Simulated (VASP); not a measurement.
# Ga3SbSe4 (P-43m) in VASP: further runs

The runs below take Ga3SbSe4 through single point, with PBE.

Program: VASP 6.6.1. These are calculated values, not measurements. Logs are shortened: lines on timing, memory, paths and dates and some standing lists are left out, and cuts for length are marked.

**1. The cell of the first run**

Symmetry: P-43m, No. 215, cubic system. The conventional cell has a = 6.743 Å, b = 6.743 Å, c = 6.743 Å, α = 90.00°, β = 90.00°, γ = 90.00°. Ga (site symmetry -42m) has 4 Se at 2.85 Å and 2 Sb at 3.37 Å within 3.8 Å. Within 3.5 Å of Sb (site symmetry -43m) lie 4 Se at 2.69 Å and 6 Ga at 3.37 Å. Within 3.5 Å of Se (site symmetry 3m) lie 1 Sb at 2.69 Å and 3 Ga at 2.85 Å.

The cell was generated, and may not be a known phase.

**2. Single point, PBE**

The input, INCAR:

```
SYSTEM = Ga3SbSe4
PREC = Accurate ; ENCUT = 500
EDIFF = 1E-6 ; ISMEAR = 0
SIGMA = 0.15 ; LREAL = .False.
LASPH = .True. ; NELM = 120
ALGO = Normal ; ISIF = 2
LWAVE = .False. ; LCHARG = .True.
GGA = PE ; LELF = .True.
LVHAR = .True. ; NBANDS = 44
GGA_COMPAT = .False.
```

The input, KPOINTS:

```
Automatic mesh
0
Gamma
  2 2 2
  0 0 0
```

The input, POSCAR:

```
Ga3SbSe4
1.0
    6.7428188832      0.0000000000      0.0000000000
    0.0000000000      6.7428188832      0.0000000000
    0.0000000000      0.0000000000      6.7428188832
Ga Sb Se
3 1 4
Direct
    0.5000000000      0.0000000000      0.0000000000
    0.0000000000      0.5000000000      0.0000000000
    0.0000000000      0.0000000000      0.5000000000
    0.0000000000      0.0000000000      0.0000000000
    0.2304583026      0.2304583026      0.2304583026
    0.2304583026      0.7695416974      0.7695416974
    0.7695416974      0.7695416974      0.2304583026
    0.7695416974      0.2304583026      0.7695416974
```

Potentials or basis: VASP PAW PBE potentials, release 64 (Ga_d, Sb, Se).

Command:

```sh
$ cat potpaw_PBE.64/Ga_d/POTCAR potpaw_PBE.64/Sb/POTCAR potpaw_PBE.64/Se/POTCAR > POTCAR
$ mpirun -np 1 vasp_std > vasp.out
```

OUTCAR:

```text
SYSTEM = Ga3SbSe4
   PREC = Accurate
   ENCUT = 500
   EDIFF = 1E-6
   ISMEAR = 0
   LREAL = .False.
   LASPH = .True.
   NELM = 120
   ISIF = 2
   GGA = PE

 ion  position               nearest neighbor table
   1  0.500  0.000  0.000-   5 2.85   6 2.85   7 2.85   8 2.85
   2  0.000  0.500  0.000-   5 2.85   6 2.85   7 2.85   8 2.85
   3  0.000  0.000  0.500-   5 2.85   6 2.85   7 2.85   8 2.85
   4  0.000  0.000  0.000-   5 2.69   6 2.69   7 2.69   8 2.69
   5  0.230  0.230  0.230-   4 2.69   2 2.85   1 2.85   3 2.85
   6  0.230  0.770  0.770-   4 2.69   2 2.85   1 2.85   3 2.85
   7  0.770  0.770  0.230-   4 2.69   2 2.85   1 2.85   3 2.85
   8  0.770  0.230  0.770-   4 2.69   2 2.85   1 2.85   3 2.85

  LATTYP: Found a simple cubic cell.
 ALAT       =     6.7428188832

  Lattice vectors:

 A1 = (   6.7428188832,   0.0000000000,   0.0000000000)
 A2 = (   0.0000000000,   6.7428188832,   0.0000000000)
 A3 = (   0.0000000000,   0.0000000000,   6.7428188832)

Analysis of symmetry for initial positions (statically):
=====================================================================
 Subroutine PRICEL returns:
 Original cell was already a primitive cell.

 Routine SETGRP: Setting up the symmetry group for a
 simple cubic supercell.

 Subroutine GETGRP returns: Found 24 space group operations
 (whereof 24 operations were pure point group operations)
 out of a pool of 48 trial point group operations.

The static configuration has the point symmetry T_d .

Analysis of symmetry for dynamics (positions and initial velocities):
=====================================================================
 Subroutine PRICEL returns:
 Original cell was already a primitive cell.

 Routine SETGRP: Setting up the symmetry group for a
 simple cubic supercell.

 Subroutine GETGRP returns: Found 24 space group operations
 (whereof 24 operations were pure point group operations)
 out of a pool of 48 trial point group operations.

The dynamic configuration has the point symmetry T_d .

 Subroutine INISYM returns: Found 24 space group operations
 (whereof 24 operations are pure point group operations),
 and found     1 'primitive' translations

----------------------------------------------------------------------------------------

                                     Primitive cell

  volume of cell :     306.5663

  direct lattice vectors                    reciprocal lattice vectors
     6.742818883  0.000000000  0.000000000     0.148305926  0.000000000  0.000000000
     0.000000000  6.742818883  0.000000000     0.000000000  0.148305926  0.000000000
     0.000000000  0.000000000  6.742818883     0.000000000  0.000000000  0.148305926

  length of vectors
     6.742818883  6.742818883  6.742818883     0.148305926  0.148305926  0.148305926

  position of ions in fractional coordinates (direct lattice)
     0.500000000  0.000000000  0.000000000
     0.000000000  0.500000000  0.000000000
     0.000000000  0.000000000  0.500000000
     0.000000000  0.000000000  0.000000000
     0.230458303  0.230458303  0.230458303
     0.230458303  0.769541697  0.769541697
     0.769541697  0.769541697  0.230458303
     0.769541697  0.230458303  0.769541697

  ion indices of the primitive-cell ions
   primitive index   ion index
                 1           1
                 2           2
                 3           3
                 4           4
                 5           5
                 6           6
                 7           7
                 8           8

----------------------------------------------------------------------------------------

 KPOINTS: Automatic mesh

Automatic generation of k-mesh.
 Grid dimensions read from file:
 generate k-points for:    2    2    2

 Generating k-lattice:

  Cartesian coordinates                     Fractional coordinates (reciprocal lattice)
     0.074152963  0.000000000  0.000000000     0.500000000  0.000000000  0.000000000
     0.000000000  0.074152963  0.000000000     0.000000000  0.500000000  0.000000000
     0.000000000  0.000000000  0.074152963     0.000000000  0.000000000  0.500000000

  Length of vectors
     0.074152963  0.074152963  0.074152963

  Shift w.r.t. Gamma in fractional coordinates (k-lattice)
     0.000000000  0.000000000  0.000000000

 Subroutine IBZKPT returns following result:
 ===========================================

 Found      4 irreducible k-points:

 Following reciprocal coordinates:
            Coordinates               Weight
  0.000000  0.000000  0.000000      1.000000
  0.500000  0.000000  0.000000      3.000000
  0.500000  0.500000  0.000000      3.000000
  0.500000  0.500000  0.500000      1.000000
   k-points           NKPTS =      4   k-points in BZ     NKDIM =      4   number of bands    NBANDS=     44
   number of dos      NEDOS =    301   number of ions     NIONS =      8
   total plane-waves  NPLWV = 125000
   dimension x,y,z NGX =    50 NGY =   50 NGZ =   50
   dimension x,y,z NGXF=   100 NGYF=  100 NGZF=  100
   ions per type =               3   1   4
   NGX,Y,Z   is equivalent  to a cutoff of  12.33, 12.33, 12.33 a.u.
   NGXF,Y,Z  is equivalent  to a cutoff of  24.66, 24.66, 24.66 a.u.
 SYSTEM =  Ga3SbSe4
   PREC   = accura    normal or accurate (medium, high low for compatibility)
   ISTART =      0    job   : 0-new  1-cont  2-samecut
   ICHARG =      2    charge: 1-file 2-atom 10-const
   ISPIN  =      1    spin polarized calculation?
   LNONCOLLINEAR =      F non collinear calculations
   LSORBIT =      F    spin-orbit coupling
   LASPH  =      T    aspherical Exc in radial PAW
   ENCUT  =  500.0 eV  36.75 Ry    6.06 a.u.  12.29 12.29 12.29*2*pi/ulx,y,z
   NELM   =    120;   NELMIN=  2; NELMDL= -5     # of ELM steps
   EDIFF  = 0.1E-05   stopping-criterion for ELM
   LREAL  =      F    real-space projection
   EDIFFG = 0.1E-04   stopping-criterion for IOM
   NSW    =      0    number of steps for IOM
   IBRION =     -1    ionic relax: 0-MD 1-quasi-New 2-CG
   NFREE  =      0    steps in history (QN), initial steepest desc. (CG)
   ISIF   =      2    stress and relaxation
   ISYM   =      2    0-nonsym 1-usesym 2-fastsym
   POTIM  = 0.5000    time-step for ionic-motion
   TEBEG  =    0.0;   TEEND  =   0.0 temperature during run
   PSTRESS=    0.0 pullay stress
   NELECT =      68.0000    total number of electrons
   NUPDOWN=      -1.0000    fix difference up-down
   EMIN   =  10.00;   EMAX   =-10.00  energy-range for DOS
   EFERMI =   0.00;   METHOD = LEGACY
   ISMEAR =     0;   SIGMA  =   0.15  broadening in eV -4-tet -1-fermi 0-gaus
   EFERMI_NEDOS =   21; number of points for ismear=-14 and -15
   IALGO  =     38    algorithm
   IMIX   =      4    mixing-type and parameters
     AMIX     =   0.40;   BMIX     =  1.00
     AMIX_MAG =   1.60;   BMIX_MAG =  1.00
  volume/ion in A,a.u.               =      38.32       258.60
  Fermi-wavevector in a.u.,A,eV,Ry     =   0.990991  1.872701 13.361776  0.982063
  Thomas-Fermi vector in A             =   2.122700
   LORBIT       =      0    0 simple, 1 ext, 2 COOP (PROOUT), +10 PAW based schemes
   GGA     = PE    functional components
   LHFCALC =     F    Hartree Fock is set to
   AEXX    =    0.0000 exact exchange contribution
   IVDW    =     0    specifies the selected vdW correction
   LEPSILON=     F    determine dielectric tensor
   LRPA    =     F    only Hartree local field effects (RPA)
 non-spin polarized calculation
 Gauss-broadening in eV      SIGMA  =   0.15
  energy-cutoff  :      500.00
  volume of cell :      306.57
 maximum number of plane-waves:      7809
 NGX is ok and might be reduce to    50

 number of electron      68.0000058 magnetization

 Free energy of the ion-electron system (eV)
  ---------------------------------------------------
  ext. energy  EPLUGINS =         0.00000000
  ---------------------------------------------------
  free energy    TOTEN  =       -27.15358947 eV

  energy without entropy =      -27.10335717  energy(sigma->0) =      -27.12847332

 E-fermi :   1.4885     XC(G=0):  -7.2091

 val. band max:        1.4070947435   @ k =   0.5000   0.0000   0.0000
 cond. band min:       1.5795800376   @ k =   0.5000   0.5000   0.0000
 fundamental gap:      0.1724852941
 Fermi energy:         1.4884587747

 k-point     1 :       0.0000    0.0000    0.0000
  band No.  band energies     occupation
      1     -13.4591      2.00000
      2     -13.4591      2.00000
      3     -13.4591      2.00000
      4     -13.4536      2.00000
      5     -13.4067      2.00000
      6     -13.4067      2.00000
[... 36 lines left out ...]
     43       5.9596      0.00000
     44       5.9596      0.00000

 k-point     2 :       0.5000    0.0000    0.0000
  band No.  band energies     occupation
      1     -13.4573      2.00000
      2     -13.4573      2.00000
      3     -13.4539      2.00000
      4     -13.4481      2.00000
      5     -13.4110      2.00000
      6     -13.4110      2.00000
[... 36 lines left out ...]
     43       4.7091      0.00000
     44       4.7091      0.00000

 k-point     3 :       0.5000    0.5000    0.0000
  band No.  band energies     occupation
      1     -13.4583      2.00000
      2     -13.4520      2.00000
      3     -13.4520      2.00000
      4     -13.4473      2.00000
      5     -13.4119      2.00000
      6     -13.4119      2.00000
[... 36 lines left out ...]
     43       4.6156      0.00000
     44       4.6519      0.00000

 k-point     4 :       0.5000    0.5000    0.5000
  band No.  band energies     occupation
      1     -13.4534      2.00000
      2     -13.4534      2.00000
      3     -13.4534      2.00000
      4     -13.4514      2.00000
      5     -13.4119      2.00000
      6     -13.4119      2.00000
[... 36 lines left out ...]
     43       4.5662      0.00000
     44       4.8807      0.00000

------------------------ aborting loop because EDIFF is reached ----------------------------------------

  FORCE on cell =-STRESS in cart. coord.  units (eV):
  Direction    XX          YY          ZZ          XY          YZ          ZX
  --------------------------------------------------------------------------------------
  -------------------------------------------------------------------------------------
  Total        1.5140964      1.5140964      1.5140964      0.0000000      0.0000000     -0.0000000
  in kB        7.9129718      7.9129718      7.9129718      0.0000000      0.0000000     -0.0000000
  external PRESSURE =       7.9129718 kB  Pullay stress =       0.0000000 kB

 VOLUME and BASIS-vectors are now :
 -----------------------------------------------------------------------------
  energy-cutoff  :      500.00
  volume of cell :      306.57
      direct lattice vectors                 reciprocal lattice vectors
     6.742818883  0.000000000  0.000000000     0.148305926  0.000000000  0.000000000
     0.000000000  6.742818883  0.000000000     0.000000000  0.148305926  0.000000000
     0.000000000  0.000000000  6.742818883     0.000000000  0.000000000  0.148305926

 POSITION                                       TOTAL-FORCE (eV/Angst)
 -----------------------------------------------------------------------------------
      3.37141      0.00000      0.00000        -0.000000      0.000000      0.000000
      0.00000      3.37141      0.00000        -0.000000      0.000000      0.000000
      0.00000      0.00000      3.37141        -0.000000      0.000000      0.000000
      0.00000      0.00000      0.00000        -0.000000      0.000000      0.000000
      1.55394      1.55394      1.55394         0.007253      0.007253      0.007253
      1.55394      5.18888      5.18888         0.007253     -0.007253     -0.007253
      5.18888      5.18888      1.55394        -0.007253     -0.007253      0.007253
      5.18888      1.55394      5.18888        -0.007253      0.007253     -0.007253
 -----------------------------------------------------------------------------------
    total drift:                                0.000000      0.000000      0.000000

  FREE ENERGIE OF THE ION-ELECTRON SYSTEM (eV)
  ---------------------------------------------------
  free  energy   TOTEN  =       -27.1535894747 eV

  energy  without entropy=      -27.1033571715  energy(sigma->0) =      -27.12847332
```

Wall time 94 s (1 thread of Intel Xeon (Emerald Rapids), shared host); peak memory 0.36 GiB.

What came out:

```yaml
Free_energy: -27.1536 eV
Pressure: 0.8 GPa
Largest_force: 0.013 eV/Å
Band_gap_on_the_k_mesh: zero (bands 34 and 35 overlap by 1.19 eV)
```

Forces on the atoms (eV/Å):
```
Ga   0.000  0.000  0.000
Ga   0.000  0.000  0.000
Ga   0.000  0.000  0.000
Sb   0.000  0.000  0.000
Se   0.007  0.007  0.007
Se   0.007 -0.007 -0.007
Se  -0.007 -0.007  0.007
Se  -0.007  0.007 -0.007
```

Caveat: the k points lie up to 0.47 Å⁻¹ apart, too coarse for converged energies and pressures of a metal; spin-orbit coupling is left out, which moves the levels of the heavy elements.

**3. Single point, PBE**

This run uses another cell than the first one, of 31.25 Å³/atom.

The input, INCAR:

```
SYSTEM = Ga3SbSe4
ALGO = Normal
EDIFF = 1E-6
ENCUT = 500
GGA = PE
GGA_COMPAT = .FALSE.
ISIF = 2
ISMEAR = 0
LASPH = .TRUE.
LCHARG = .FALSE.
LREAL = .FALSE.
LWAVE = .FALSE.
NBANDS = 44
NELM = 120
PREC = Accurate
SIGMA = 0.15
```

The input, KPOINTS:

```
k-points
0
G
  2 2 2
  0 0 0
```

The input, POSCAR:

```
Ga3SbSe4
1.0
    6.2992831147      0.0000000000      0.0000000000
    0.0000000000      6.2992831147      0.0000000000
    0.0000000000      0.0000000000      6.2992831147
Ga Sb Se
3 1 4
Direct
    0.5000000000      0.5000000000      0.0000000000
    0.5000000000      0.0000000000      0.5000000000
    0.0000000000      0.5000000000      0.5000000000
    0.0000000000      0.0000000000      0.0000000000
    0.2664422294      0.2664422294      0.2664422294
    0.2664422294      0.7335577706      0.7335577706
    0.7335577706      0.2664422294      0.7335577706
    0.7335577706      0.7335577706      0.2664422294
```

Potentials or basis: VASP PAW PBE potentials, release 64 (Ga_d, Sb, Se).

Command:

```sh
$ cat potpaw_PBE.64/Ga_d/POTCAR potpaw_PBE.64/Sb/POTCAR potpaw_PBE.64/Se/POTCAR > POTCAR
$ mpirun -np 1 vasp_std > vasp.out
```

Wall time 94 s (1 thread of Intel Xeon 8481C, shared host); peak memory 0.34 GiB.

It converged, with:

* Free energy: -27.9463 eV
* Pressure: 0.0 GPa
* Largest force: 0.073 eV/Å
* Band gap on the k mesh: zero (bands 34 and 35 overlap by 1.38 eV)

Forces in eV/Å, atoms in the order of the input:
```
Ga   0.000  0.000  0.000
Ga   0.000  0.000  0.000
Ga   0.000  0.000  0.000
Sb   0.000  0.000  0.000
Se  -0.042 -0.042 -0.042
Se  -0.042  0.042  0.042
Se   0.042 -0.042  0.042
Se   0.042  0.042 -0.042
```

Levels at points of the mesh, in eV from the Fermi level:
```
           k point  band 31  band 32  band 33  band 34  band 35  band 36  band 37  band 38
(0.00, 0.00, 0.00)    -2.48    -2.48    -1.43     0.04     0.04     0.04     0.37     0.37
(0.50, 0.00, 0.00)    -3.20    -1.19    -0.43     0.04     0.71     1.29     1.29     1.32
(0.50, 0.50, 0.00)    -2.84    -1.29    -0.37    -0.04    -0.04     1.37     1.37     1.58
(0.50, 0.50, 0.50)    -2.85    -2.82    -1.34    -1.34    -1.34     1.39     1.39     1.39
```

Caveat: the k points lie up to 0.50 Å⁻¹ apart, too coarse for converged energies and pressures of a metal; spin-orbit coupling is left out, which moves the levels of the heavy elements.

The gap in the log of VASP goes by the Fermi energy; the results here count the filled bands.